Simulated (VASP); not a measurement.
# Cr (Im-3m) in VASP: notebook

Runs on Cr. Level: PBE. Tasks: single point, relaxation of cell and atoms.

Everything below comes from runs of VASP 6.6.1. Logs are shortened: lines on timing, memory, paths and dates and some standing lists are left out, and cuts for length are marked.

**1. The cell of the first run**

It takes space group Im-3m (No. 229, cubic). The conventional cell has a = 2.849 Å, b = 2.849 Å, c = 2.849 Å, α = 90.00°, β = 90.00°, γ = 90.00°. Cr (site symmetry m-3m) has 14 Cr at 2.47 to 2.85 Å within 3.3 Å.

**2. Single point, PBE**

The input, INCAR:

```
PREC = Accurate ; ENCUT = 500
EDIFF = 1E-6 ; ISMEAR = 0
SIGMA = 0.3 ; LREAL = False
LASPH = True ; NELM = 120
ALGO = Normal ; ISIF = 2
LWAVE = False ; LCHARG = True
GGA = PE ; LELF = True
LVHAR = True ; NBANDS = 12
GGA_COMPAT = False
```

The input, KPOINTS:

```
Automatic mesh
0
Gamma
  15 15 15
```

The input, POSCAR:

```
Cr
1.0
   -1.4243177237      1.4243177237      1.4243177237
    1.4243177237     -1.4243177237      1.4243177237
    1.4243177237      1.4243177237     -1.4243177237
Cr
1
Direct
    0.0000000000      0.0000000000      0.0000000000
```

Potentials or basis: VASP PAW PBE potentials, release 64 (Cr_pv).

On the command line:

```sh
cat potpaw_PBE.64/Cr_pv/POTCAR > POTCAR
mpirun -np 1 vasp_std > vasp.out
```

OUTCAR:

```text
PREC = Accurate
   ENCUT = 500
   EDIFF = 1E-6
   ISMEAR = 0
   LREAL = False
   LASPH = True
   NELM = 120
   ISIF = 2
   GGA = PE

 ion  position               nearest neighbor table
   1  0.000  0.000  0.000-

  LATTYP: Found a body centered cubic cell.
 ALAT       =     2.8486354474

  Lattice vectors:

 A1 = (  -1.4243177237,   1.4243177237,   1.4243177237)
 A2 = (   1.4243177237,  -1.4243177237,   1.4243177237)
 A3 = (   1.4243177237,   1.4243177237,  -1.4243177237)

Analysis of symmetry for initial positions (statically):
=====================================================================
 Subroutine PRICEL returns:
 Original cell was already a primitive cell.

 Routine SETGRP: Setting up the symmetry group for a
 body centered cubic supercell.

 Subroutine GETGRP returns: Found 48 space group operations
 (whereof 48 operations were pure point group operations)
 out of a pool of 48 trial point group operations.

The static configuration has the point symmetry O_h .

Analysis of symmetry for dynamics (positions and initial velocities):
=====================================================================
 Subroutine PRICEL returns:
 Original cell was already a primitive cell.

 Routine SETGRP: Setting up the symmetry group for a
 body centered cubic supercell.

 Subroutine GETGRP returns: Found 48 space group operations
 (whereof 48 operations were pure point group operations)
 out of a pool of 48 trial point group operations.

The dynamic configuration has the point symmetry O_h .

 Subroutine INISYM returns: Found 48 space group operations
 (whereof 48 operations are pure point group operations),
 and found     1 'primitive' translations

----------------------------------------------------------------------------------------

                                     Primitive cell

  volume of cell :      11.5579

  direct lattice vectors                    reciprocal lattice vectors
    -1.424317724  1.424317724  1.424317724     0.000000000  0.351045270  0.351045270
     1.424317724 -1.424317724  1.424317724     0.351045270  0.000000000  0.351045270
     1.424317724  1.424317724 -1.424317724     0.351045270  0.351045270  0.000000000

  length of vectors
     2.466990664  2.466990664  2.466990664     0.496452982  0.496452982  0.496452982

[... 77 lines left out ...]
   NELM   =    120;   NELMIN=  2; NELMDL= -5     # of ELM steps
   EDIFF  = 0.1E-05   stopping-criterion for ELM
   LREAL  =      F    real-space projection
[... 7 lines left out ...]
   TEBEG  =    0.0;   TEEND  =   0.0 temperature during run
   PSTRESS=    0.0 pullay stress
   NELECT =      12.0000    total number of electrons
   NUPDOWN=      -1.0000    fix difference up-down
   EMIN   =  10.00;   EMAX   =-10.00  energy-range for DOS
   EFERMI =   0.00;   METHOD = LEGACY
   ISMEAR =     0;   SIGMA  =   0.30  broadening in eV -4-tet -1-fermi 0-gaus
   EFERMI_NEDOS =   21; number of points for ismear=-14 and -15
   IALGO  =     38    algorithm
   IMIX   =      4    mixing-type and parameters
     AMIX     =   0.40;   BMIX     =  1.00
     AMIX_MAG =   1.60;   BMIX_MAG =  1.00
  volume/ion in A,a.u.               =      11.56        78.00
  Fermi-wavevector in a.u.,A,eV,Ry     =   1.657709  3.132616 37.388811  2.748000
  Thomas-Fermi vector in A             =   2.745415
   LORBIT       =      0    0 simple, 1 ext, 2 COOP (PROOUT), +10 PAW based schemes
   GGA     = PE    functional components
   LHFCALC =     F    Hartree Fock is set to
   AEXX    =    0.0000 exact exchange contribution
   IVDW    =     0    specifies the selected vdW correction
   LEPSILON=     F    determine dielectric tensor
   LRPA    =     F    only Hartree local field effects (RPA)
 non-spin polarized calculation
 Gauss-broadening in eV      SIGMA  =   0.30
  energy-cutoff  :      500.00
  volume of cell :       11.56
 maximum number of plane-waves:       321
 NGX is ok and might be reduce to    18

 number of electron      11.9999993 magnetization

 Free energy of the ion-electron system (eV)
  ---------------------------------------------------
  ext. energy  EPLUGINS =         0.00000000
  ---------------------------------------------------
  free energy    TOTEN  =        -9.53000399 eV

  energy without entropy =       -9.49302958  energy(sigma->0) =       -9.51151679

 E-fermi :  10.9577     XC(G=0): -13.6690

 val. band max:       10.9529064637   @ k =  -0.3333   0.4000   0.2667
 cond. band min:      10.9771274233   @ k =   0.0667   0.0667   0.0667
 fundamental gap:      0.0242209596
 Fermi energy:        10.9576791328

 k-point     1 :       0.0000    0.0000    0.0000
  band No.  band energies     occupation
      1     -31.7518      2.00000
      2     -31.7518      2.00000
      3     -31.7518      2.00000
      4       3.1093      2.00000
      5      10.0620      1.99998
      6      10.0620      1.99998
      7      10.0620      1.99998
      8      12.1148      0.00000
      9      12.1148      0.00000
     10      18.0878      0.00000
     11      33.2606      0.00000
     12      33.2606      0.00000
[... 331 lines left out ...]
 k-point    24 :       0.4000    0.2000    0.0000
  band No.  band energies     occupation
      1     -32.5521      2.00000
      2     -32.1687      2.00000
      3     -31.8427      2.00000
      4       7.4282      2.00000
      5       8.6165      2.00000
      6       9.8451      2.00000
      7      12.0653      0.00000
      8      12.7073      0.00000
      9      16.6722      0.00000
     10      18.0807      0.00000
     11      20.8010      0.00000
     12      24.8647      0.00000

 [... further k-points ...]

------------------------ aborting loop because EDIFF is reached ----------------------------------------

  FORCE on cell =-STRESS in cart. coord.  units (eV):
  Direction    XX          YY          ZZ          XY          YZ          ZX
  --------------------------------------------------------------------------------------
  -------------------------------------------------------------------------------------
  Total       -0.0410209     -0.0410209     -0.0410209     -0.0000000      0.0000000     -0.0000000
  in kB       -5.6863648     -5.6863648     -5.6863648     -0.0000000      0.0000000     -0.0000000
  external PRESSURE =      -5.6863648 kB  Pullay stress =       0.0000000 kB

 VOLUME and BASIS-vectors are now :
 -----------------------------------------------------------------------------
  energy-cutoff  :      500.00
  volume of cell :       11.56
      direct lattice vectors                 reciprocal lattice vectors
    -1.424317724  1.424317724  1.424317724     0.000000000  0.351045270  0.351045270
     1.424317724 -1.424317724  1.424317724     0.351045270  0.000000000  0.351045270
     1.424317724  1.424317724 -1.424317724     0.351045270  0.351045270  0.000000000

 POSITION                                       TOTAL-FORCE (eV/Angst)
 -----------------------------------------------------------------------------------
      0.00000      0.00000      0.00000         0.000000      0.000000      0.000000
 -----------------------------------------------------------------------------------
    total drift:                                0.000000      0.000000      0.000000

  FREE ENERGIE OF THE ION-ELECTRON SYSTEM (eV)
  ---------------------------------------------------
  free  energy   TOTEN  =        -9.5300039918 eV

  energy  without entropy=       -9.4930295816  energy(sigma->0) =       -9.51151679
```

OSZICAR:

```text
N       E                     dE             d eps       ncg     rms          rms(c)
DAV:   1     0.799686798041E+02    0.79969E+02   -0.69196E+03  2896   0.116E+03
DAV:   2    -0.100129670197E+02   -0.89982E+02   -0.86802E+02  2956   0.297E+02
DAV:   3    -0.111936385236E+02   -0.11807E+01   -0.11758E+01  3196   0.407E+01
DAV:   4    -0.111998132597E+02   -0.61747E-02   -0.61746E-02  3060   0.294E+00
DAV:   5    -0.111998894790E+02   -0.76219E-04   -0.76219E-04  3136   0.298E-01    0.129E+01
DAV:   6    -0.955703242388E+01    0.16429E+01   -0.43567E+00  3028   0.353E+01    0.199E+00
DAV:   7    -0.954005470047E+01    0.16978E-01   -0.54551E-02  2952   0.319E+00    0.105E+00
DAV:   8    -0.953008541200E+01    0.99693E-02   -0.26667E-03  3112   0.835E-01    0.142E-01
DAV:   9    -0.953000740273E+01    0.78009E-04   -0.60064E-04  2956   0.389E-01    0.390E-02
DAV:  10    -0.953000965066E+01   -0.22479E-05   -0.97156E-06  3008   0.448E-02    0.934E-03
DAV:  11    -0.953000391042E+01    0.57402E-05   -0.69556E-07  1576   0.134E-02    0.114E-03
DAV:  12    -0.953000399181E+01   -0.81382E-07   -0.23172E-08  1460   0.223E-03
   1 F= -.95300040E+01 E0= -.95115168E+01  d E =-.369744E-01
```

stdout:

```text
POSCAR found type information on POSCAR Cr
 POSCAR found :  1 types and       1 ions
 scaLAPACK will be used
 LDA part: xc-table for (Slater+PW92), standard interpolation
 POSCAR, INCAR and KPOINTS ok, starting setup
 FFT: planning ... GRIDC
 FFT: planning ... GRID_SOFT
 FFT: planning ... GRID
 WAVECAR not read
 entering main loop
```

It took 12 s on 1 thread of Intel Xeon 8481C, shared host; peak memory 0.13 GiB.

What came out:

| Quantity | Value |
| --- | --- |
| Free energy | -9.5300 eV |
| Pressure | -0.6 GPa |
| Band gap on the k mesh | zero (bands 6 and 7 overlap by 3.22 eV) |

Caveat: so wide a smearing shifts energies and pressures; an empty level that is flat over the whole mesh can mark a ghost state of the potentials, or a narrow d or f band; the run has no spin polarisation.

[end of part 1 of 3]

The gap in the log of VASP goes by the Fermi energy; the results here count the filled bands.